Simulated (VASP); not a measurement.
# B2O (P1) in VASP: a series of runs

The runs below take B2O through single point, with PBEsol.

Program: VASP 6.6.1. These are calculated values, not measurements. Logs are shortened: lines on timing, memory, paths and dates and some standing lists are left out, and cuts for length are marked.

## (1) The cell of the first run

The typed cell holds 24 atoms: a = 5.144 Å, b = 5.144 Å, c = 10.396 Å, α = 90.00°, β = 90.00°, γ = 120.00°.

## (2) Single point, PBEsol

Contents of INCAR:

```
SYSTEM = B2O
PREC = Accurate ; ENCUT = 520
EDIFF = 1E-7 ; ISMEAR = -1
SIGMA = 0.1034 ; LREAL = Auto
LASPH = .TRUE. ; NELM = 100
ALGO = Normal ; ISIF = 2
LWAVE = .FALSE. ; LCHARG = .FALSE.
GGA = PS ; NBANDS = 66
KPAR = 2
```

Contents of KPOINTS:

```
Automatic mesh
0
Gamma
  6 6 2
  0.5 0.5 0.5
```

Contents of POSCAR:

```
B2O
1.0
    2.5717561847      4.4544123767      0.0000000000
    2.5717561848     -4.4544123766      0.0000000000
    0.0000000000      0.0000000000    -10.3956945683
B O
16 8
Direct
    0.4860323613      0.0053866961      0.5666357319
    0.4534993121      0.4877314369      0.5694285227
   -0.0198866087      0.0314615784      0.5763950605
   -0.0125350898      0.5043126570      0.5686292495
   -0.0395344703     -0.0174635456      0.4107564888
   -0.0693842801      0.4651764652      0.4013030560
    0.4370068507     -0.0172353318      0.3995375175
    0.4472309336      0.4948747039      0.4000912082
    0.2984448538      0.7093030872      1.0440011419
    0.2876806130      0.3221711332      1.1172425203
    0.8966392539      0.6633216101      1.0402549756
    0.9467430862      0.4311480300      0.9599718359
    0.2478492640      0.4107668249     -0.0804392621
    0.2019435717      1.0423302902      0.0565088745
    0.6439176028      0.5045135811     -0.0629687604
    0.5617760662      0.6697135357      0.1133209515
    0.2958599038      0.6857537558      0.6322976264
    0.2817673176      0.1566789888      0.6319706641
    0.7781180768      0.6494721519      0.6078190311
    0.8076977944      0.1742988719      0.6215478877
    0.1101908526      0.3264337414      0.3466053159
    0.1237237224      0.8306661278      0.3571951807
    0.5929338758      0.3082285336      0.3467113213
    0.6501188224      0.8491212777      0.3559431239
```

Potentials or basis: VASP PAW PBE potentials, release 64 (B, O).

Run with:

```sh
$ cat potpaw_PBE.64/B/POTCAR potpaw_PBE.64/O/POTCAR > POTCAR
$ mpirun -np 2 vasp_std > vasp.out
```

OUTCAR:

```text
SYSTEM = B2O
   PREC = Accurate
   ENCUT = 520
   EDIFF = 1E-7
   ISMEAR = -1
   LREAL = Auto
   LASPH = .TRUE.
   NELM = 100
   ISIF = 2
   GGA = PS

 ion  position               nearest neighbor table
   1  0.486  0.005  0.567-  20 1.54  17 1.59  18 1.73   7 1.75
   2  0.453  0.488  0.569-  19 1.50  18 1.61  17 1.72   8 1.76
   3  0.980  0.031  0.576-  18 1.47  20 1.48  19 1.73   5 1.74
   4  0.987  0.504  0.569-  17 1.53  20 1.57  19 1.64   6 1.76
   5  0.960  0.983  0.411-  24 1.50  22 1.51  21 1.67   3 1.74
   6  0.931  0.465  0.401-  21 1.53  23 1.61  22 1.69   4 1.76
   7  0.437  0.983  0.400-  22 1.46  23 1.55  24 1.62   1 1.75
   8  0.447  0.495  0.400-  23 1.58  21 1.60  24 1.65   2 1.76
   9  0.298  0.709  0.044-  16 1.63  12 1.87  13 1.92  11 1.96  14 2.01  10 2.11
  10  0.288  0.322  0.117-  14 1.42  16 1.63   9 2.11  13 2.14
  11  0.897  0.663  0.040-  15 1.56  12 1.58  14 1.80  16 1.90   9 1.96
  12  0.947  0.431  0.960-  11 1.58  13 1.66  15 1.79   9 1.87
  13  0.248  0.411  0.920-  12 1.66  15 1.85   9 1.92  10 2.14
  14  0.202  0.042  0.057-  10 1.42  11 1.80   9 2.01
  15  0.644  0.505  0.937-  11 1.56  12 1.79  13 1.85  16 2.15
  16  0.562  0.670  0.113-  10 1.63   9 1.63  11 1.90  15 2.15
  17  0.296  0.686  0.632-   4 1.53   1 1.59   2 1.72
  18  0.282  0.157  0.632-   3 1.47   2 1.61   1 1.73
  19  0.778  0.649  0.608-   2 1.50   4 1.64   3 1.73
  20  0.808  0.174  0.622-   3 1.48   1 1.54   4 1.57
  21  0.110  0.326  0.347-   6 1.53   8 1.60   5 1.67
  22  0.124  0.831  0.357-   7 1.46   5 1.51   6 1.69
  23  0.593  0.308  0.347-   7 1.55   8 1.58   6 1.61
  24  0.650  0.849  0.356-   5 1.50   7 1.62   8 1.65

  LATTYP: Found a hexagonal cell.
 ALAT       =     5.1435123695
 C/A-ratio  =     2.0211275528

  Lattice vectors:

 A1 = (   2.5717561847,   4.4544123767,   0.0000000000)
 A2 = (   2.5717561848,  -4.4544123766,   0.0000000000)
 A3 = (   0.0000000000,   0.0000000000, -10.3956945683)

Analysis of symmetry for initial positions (statically):
=====================================================================
 Subroutine PRICEL returns:
 Original cell was already a primitive cell.

 Routine SETGRP: Setting up the symmetry group for a
 hexagonal supercell.

 Subroutine GETGRP returns: Found  1 space group operations
 (whereof  1 operations were pure point group operations)
 out of a pool of 24 trial point group operations.

The static configuration has the point symmetry C_1 .

Analysis of symmetry for dynamics (positions and initial velocities):
=====================================================================
 Subroutine PRICEL returns:
 Original cell was already a primitive cell.

 Routine SETGRP: Setting up the symmetry group for a
 hexagonal supercell.

 Subroutine GETGRP returns: Found  1 space group operations
 (whereof  1 operations were pure point group operations)
 out of a pool of 24 trial point group operations.

The dynamic configuration has the point symmetry C_1 .

 Subroutine INISYM returns: Found  1 space group operations
 (whereof  1 operations are pure point group operations),
 and found     1 'primitive' translations

----------------------------------------------------------------------------------------

                                     Primitive cell

  volume of cell :     238.1791

  direct lattice vectors                    reciprocal lattice vectors
     2.571756185  4.454412377  0.000000000     0.194419674  0.112248251  0.000000000
     2.571756185 -4.454412377  0.000000000     0.194419674 -0.112248251  0.000000000
     0.000000000  0.000000000-10.395694568     0.000000000  0.000000000 -0.096193669

  length of vectors
     5.143512370  5.143512369 10.395694568     0.224496503  0.224496503  0.096193669

  position of ions in fractional coordinates (direct lattice)
     0.486032361  0.005386696  0.566635732
     0.453499312  0.487731437  0.569428523
     0.980113391  0.031461578  0.576395060
     0.987464910  0.504312657  0.568629249
     0.960465530  0.982536454  0.410756489
     0.930615720  0.465176465  0.401303056
[... 16 lines left out ...]
     0.592933876  0.308228534  0.346711321
     0.650118822  0.849121278  0.355943124

  ion indices of the primitive-cell ions
   primitive index   ion index
                 1           1
                 2           2
                 3           3
                 4           4
                 5           5
                 6           6
[... 16 lines left out ...]
                23          23
                24          24

----------------------------------------------------------------------------------------

 KPOINTS: Automatic mesh

Automatic generation of k-mesh.
 Grid dimensions read from file:
 generate k-points for:    6    6    2

 Generating k-lattice:

  Cartesian coordinates                     Fractional coordinates (reciprocal lattice)
     0.032403279  0.018708042  0.000000000     0.166666667 -0.000000000  0.000000000
     0.032403279 -0.018708042  0.000000000     0.000000000  0.166666667  0.000000000
     0.000000000  0.000000000 -0.048096834     0.000000000  0.000000000  0.500000000

  Length of vectors
     0.037416084  0.037416084  0.048096834

  Shift w.r.t. Gamma in fractional coordinates (k-lattice)
     0.500000000  0.500000000  0.500000000

 Subroutine IBZKPT returns following result:
 ===========================================

 Found    108 irreducible k-points:

 Following reciprocal coordinates:
            Coordinates               Weight
  0.083333  0.083333  0.250000      2.000000
 -0.083333  0.166667  0.250000      2.000000
 -0.166667  0.083333  0.250000      2.000000
 -0.083333 -0.083333  0.250000      2.000000
  0.083333 -0.166667  0.250000      2.000000
  0.166667 -0.083333  0.250000      2.000000
[... 16 lines left out ...]
  0.083333  0.500000  0.250000      2.000000
  0.500000 -0.416667  0.250000      2.000000
 [... further k-points ...]
   k-points           NKPTS =    108   k-points in BZ     NKDIM =    108   number of bands    NBANDS=     66
   number of dos      NEDOS =    301   number of ions     NIONS =     24
   total plane-waves  NPLWV = 128000
   dimension x,y,z NGX =    40 NGY =   40 NGZ =   80
   dimension x,y,z NGXF=    80 NGYF=   80 NGZF=  160
   ions per type =              16   8
   NGX,Y,Z   is equivalent  to a cutoff of  12.93, 12.93, 12.79 a.u.
   NGXF,Y,Z  is equivalent  to a cutoff of  25.86, 25.86, 25.59 a.u.
 SYSTEM =  B2O
   PREC   = accura    normal or accurate (medium, high low for compatibility)
   ISTART =      0    job   : 0-new  1-cont  2-samecut
   ICHARG =      2    charge: 1-file 2-atom 10-const
   ISPIN  =      1    spin polarized calculation?
   LNONCOLLINEAR =      F non collinear calculations
   LSORBIT =      F    spin-orbit coupling
   LASPH  =      T    aspherical Exc in radial PAW
   ENCUT  =  520.0 eV  38.22 Ry    6.18 a.u.   9.56  9.56 19.33*2*pi/ulx,y,z
   NELM   =    100;   NELMIN=  2; NELMDL= -5     # of ELM steps
   EDIFF  = 0.1E-06   stopping-criterion for ELM
   LREAL  =      T    real-space projection
   EDIFFG = 0.1E-05   stopping-criterion for IOM
   NSW    =      0    number of steps for IOM
   IBRION =     -1    ionic relax: 0-MD 1-quasi-New 2-CG
   NFREE  =      0    steps in history (QN), initial steepest desc. (CG)
   ISIF   =      2    stress and relaxation
   ISYM   =      2    0-nonsym 1-usesym 2-fastsym
   POTIM  = 0.5000    time-step for ionic-motion
   TEBEG  =    0.0;   TEEND  =   0.0 temperature during run
   PSTRESS=    0.0 pullay stress
   NELECT =      96.0000    total number of electrons
   NUPDOWN=      -1.0000    fix difference up-down
   EMIN   =  10.00;   EMAX   =-10.00  energy-range for DOS
   EFERMI =   0.00;   METHOD = LEGACY
   ISMEAR =    -1;   SIGMA  =   0.10  broadening in eV -4-tet -1-fermi 0-gaus
   EFERMI_NEDOS =   21; number of points for ismear=-14 and -15
   IALGO  =     38    algorithm
   IMIX   =      4    mixing-type and parameters
     AMIX     =   0.40;   BMIX     =  1.00
     AMIX_MAG =   1.60;   BMIX_MAG =  1.00
  volume/ion in A,a.u.               =       9.92        66.97
  Fermi-wavevector in a.u.,A,eV,Ry     =   1.209291  2.285228 19.896938  1.462384
  Thomas-Fermi vector in A             =   2.344872
   LORBIT       =      0    0 simple, 1 ext, 2 COOP (PROOUT), +10 PAW based schemes
   GGA     = PS    functional components
   LHFCALC =     F    Hartree Fock is set to
   AEXX    =    0.0000 exact exchange contribution
   IVDW    =     0    specifies the selected vdW correction
   LEPSILON=     F    determine dielectric tensor
   LRPA    =     F    only Hartree local field effects (RPA)
 non-spin polarized calculation
  energy-cutoff  :      520.00
  volume of cell :      238.18
 maximum number of plane-waves:      6449
 NGX is ok and might be reduce to    40

 number of electron      96.0000000 magnetization

 Free energy of the ion-electron system (eV)
  ---------------------------------------------------
  ext. energy  EPLUGINS =         0.00000000
  ---------------------------------------------------
  free energy    TOTEN  =      -169.20219514 eV

  energy without entropy =     -169.16819291  energy(sigma->0) =     -169.18519403

 E-fermi :   3.5766     XC(G=0):  -9.9469

 val. band max:        3.4594956903   @ k =  -0.0833  -0.4167  -0.2500
 cond. band min:       3.6417127326   @ k =   0.2500   0.0833   0.2500
 fundamental gap:      0.1822170424
 Fermi energy:         3.5765941563

 k-point     1 :       0.0833    0.0833    0.2500
  band No.  band energies     occupation
      1     -20.4414      2.00000
      2     -19.8900      2.00000
      3     -18.6789      2.00000
      4     -18.4713      2.00000
      5     -18.3184      2.00000
      6     -18.0209      2.00000
[... 52 lines left out ...]
     59       7.9082      0.00000
     60       8.2087      0.00000

 k-point     2 :      -0.0833    0.1667    0.2500
  band No.  band energies     occupation
      1     -20.4418      2.00000
      2     -19.8933      2.00000
      3     -18.6416      2.00000
      4     -18.4414      2.00000
      5     -18.3757      2.00000
      6     -18.0077      2.00000
[... 1383 lines left out ...]
      4     -18.7541      2.00000
      5     -18.5824      2.00000
      6     -18.1939      2.00000
[... 52 lines left out ...]
     59       8.3270      0.00000
     60       8.5560      0.00000

 [... further k-points ...]

 [bands above 60 left out]

------------------------ aborting loop because EDIFF is reached ----------------------------------------

  FORCE on cell =-STRESS in cart. coord.  units (eV):
  Direction    XX          YY          ZZ          XY          YZ          ZX
  --------------------------------------------------------------------------------------
  -------------------------------------------------------------------------------------
  Total      -29.2731793    -32.4677691      1.7742638    -13.7966055      2.3200706     -1.8227493
  in kB     -196.9140731   -218.4033575     11.9350721    -92.8066525     15.6065912    -12.2612232
  external PRESSURE =    -134.4607861 kB  Pullay stress =       0.0000000 kB

 VOLUME and BASIS-vectors are now :
 -----------------------------------------------------------------------------
  energy-cutoff  :      520.00
  volume of cell :      238.18
      direct lattice vectors                 reciprocal lattice vectors
     2.571756185  4.454412377  0.000000000     0.194419674  0.112248251  0.000000000
     2.571756185 -4.454412377  0.000000000     0.194419674 -0.112248251  0.000000000
     0.000000000  0.000000000-10.395694568     0.000000000  0.000000000 -0.096193669

 POSITION                                       TOTAL-FORCE (eV/Angst)
 -----------------------------------------------------------------------------------
      1.26381      2.14099     -5.89057        -1.672215     -1.165068     -1.261964
      2.42062     -0.15248     -5.91961         0.702596      0.177336     -0.405358
      2.60152      4.22569     -5.99203        -1.915448      1.769390      1.546840
      3.83649      2.15216     -5.91130        -1.077606     -2.370909      0.125684
      4.99693     -0.09831     -4.27010         1.287085     -1.438492      0.176318
      3.58964      2.07326     -4.17182         1.405199      0.748669     -0.121826
[... 16 lines left out ...]
      2.31757      1.26820     -3.60430         1.917139      0.228573     -0.647130
      3.85568     -0.88644     -3.70028        -2.958089      0.135610      0.620698
 -----------------------------------------------------------------------------------
    total drift:                                0.008051     -0.002399     -0.014283

  FREE ENERGIE OF THE ION-ELECTRON SYSTEM (eV)
  ---------------------------------------------------
  free  energy   TOTEN  =      -169.2021951384 eV

  energy  without entropy=     -169.1681929132  energy(sigma->0) =     -169.18519403
```

Run time: 34 min. Hardware: 2 MPI ranks of Intel Xeon Platinum 8488C (Sapphire Rapids), shared host; peak memory 1 GiB.

Results:

| Item | Value |
| --- | --- |
| Free energy | -169.2022 eV |
| Pressure | -13.4 GPa |
| Largest force | 6.265 eV/Å |
| Band gap on the k mesh | 0.18 eV (least direct gap 0.24 eV) |

Forces in eV/Å, atoms in the order of the input:
```
B   -1.672 -1.165 -1.262
B    0.703  0.177 -0.405
B   -1.915  1.769  1.547
B   -1.078 -2.371  0.126
B    1.287 -1.438  0.176
B    1.405  0.749 -0.122
B    1.997  0.568 -1.506
B   -0.872 -0.037 -0.186
B   -1.870 -2.420  0.833
B    4.137 -2.763 -1.707
B    3.419 -1.753 -3.020
B    0.432  1.669  1.097
B    1.727  1.861 -1.727
B   -4.899  3.284  2.113
B   -3.389 -1.694  0.807
B    0.563  1.715  2.232
O   -0.356  1.297  1.627
O    1.974  0.018  0.674
O    0.718  0.280 -1.435
O   -0.439 -0.430 -0.865
O    0.624  0.188  0.142
O   -1.455  0.132  0.889
O    1.917  0.229 -0.647
O   -2.958  0.136  0.621
```

Stress tensor (GPa, compression positive):
```
-19.69  -9.28  -1.23
 -9.28 -21.84   1.56
 -1.23   1.56   1.19
```

Caveat: the stress differs along the axes, from -22 to 1 GPa; the atoms stand as in a frame of molecular dynamics; the PAW data sets were made with another functional, which shifts forces and pressure a little; a shifted mesh leaves out Γ, where band edges can lie. A k mesh can miss the band edges.

## (3) Single point, PBEsol

Contents of INCAR:

```
SYSTEM = B2O
PREC = Accurate ; ENCUT = 520
EDIFF = 1E-7 ; ISMEAR = -1
SIGMA = 0.1896 ; LREAL = Auto
LASPH = .TRUE. ; NELM = 80
ALGO = Normal ; ISIF = 2
LWAVE = .FALSE. ; LCHARG = .TRUE.
GGA = PS ; LVHAR = .TRUE.
NBANDS = 66 ; KPAR = 2
```

KPOINTS is that of step 2.

Contents of POSCAR:

```
B2O
1.0
    2.6037067335      4.5097523505      0.0000000000
    2.6037067336     -4.5097523504      0.0000000000
    0.0000000000      0.0000000000    -10.5248468372
B O
16 8
Direct
    0.4369827222     -0.0532071659      0.5750249950
    0.5114490801      0.4982425899      0.5644583804
   -0.0153807269      0.0352865786      0.5926199304
   -0.0282349516      0.4651136466      0.5950171149
    0.0123854698      0.0346290416      0.4250320284
   -0.0567433836      0.5046832322      0.4118757325
    0.4722636672     -0.0639269730      0.4191545082
    0.4965895469      0.4370474747      0.4089137891
    0.2966102131      0.6673746964      1.0009417869
    0.2770138102      0.1106208596      1.0339311506
    0.9099429437      0.6545692756      1.0116428452
    0.8773541503      0.2733737567      0.9912452087
    0.2362777907      0.3463623279     -0.0177041056
    0.2160825914      0.8357232685      0.1132099135
    0.6029911904      0.3643281960     -0.0196677446
    0.6995496804      0.8465238263     -0.0004793419
    0.3072343712      0.6204626574      0.5999657855
    0.3122873349      0.1482599244      0.6209379672
    0.8132581323      0.6425625065      0.6504465201
    0.8436280580      0.1982700042      0.6385385083
    0.1944996074      0.3533593283      0.3888883195
    0.1634748467      0.7880313149      0.3645803174
    0.6354849523      0.3086847456      0.3398071302
    0.7223522206      0.8903559027      0.3621566241
```

Potentials or basis: VASP PAW PBE potentials, release 64 (B, O).

Run with:

```sh
$ cat potpaw_PBE.64/B/POTCAR potpaw_PBE.64/O/POTCAR > POTCAR
$ mpirun -np 2 vasp_std > vasp.out
```

Run time: 30 min. Hardware: 2 MPI ranks of Intel Xeon Platinum 8488C (Sapphire Rapids), shared host; peak memory 1 GiB.

The run converged. Its results:

```yaml
Free_energy: -164.3434 eV
Pressure: -5.4 GPa
Largest_force: 8.629 eV/Å
Band_gap_on_the_k_mesh: zero (bands 48 and 49 overlap by 0.55 eV)
```

Forces in eV/Å, atoms in the order of the input:
```
B    1.154 -1.277  0.229
B    0.650  2.084 -2.793
B   -1.161  3.454  1.652
B    3.461 -5.863  5.302
B   -2.326 -2.013 -0.454
B   -0.786  1.682 -2.005
B    2.429  0.972  2.587
B    1.201 -1.304 -0.422
B    0.330 -1.422 -1.058
B   -1.155  2.521 -1.524
B    1.887  0.264 -0.958
B   -0.423  0.432  0.387
B    0.844 -1.366  2.041
B   -0.569  0.447  0.980
B   -0.425 -0.424  0.109
B   -0.508 -0.462  0.059
O    2.329 -0.805 -2.924
O    0.230  1.078 -1.336
O    0.073 -1.468  1.423
O   -5.764  4.248 -3.188
O   -2.421  1.388  2.636
O    1.351 -1.361  0.412
O    1.537  0.347 -0.963
O   -1.939 -1.154 -0.193
```

Stress tensor (GPa, compression positive):
```
 -7.18  -7.03   1.43
 -7.03 -10.98  -3.88
  1.43  -3.88   2.03
```

Levels at points of the mesh, in eV from the Fermi level:
| k point | band 46 | band 47 | band 48 | band 49 | band 50 | band 51 |
| --- | --- | --- | --- | --- | --- | --- |
| (0.08, 0.08, 0.25) | -1.27 | -0.21 | 0.20 | 0.76 | 1.29 | 1.51 |

Caveat: the stress differs along the axes, from -11 to 2 GPa; the atoms stand as in a frame of molecular dynamics; the PAW data sets were made with another functional, which shifts forces and pressure a little.
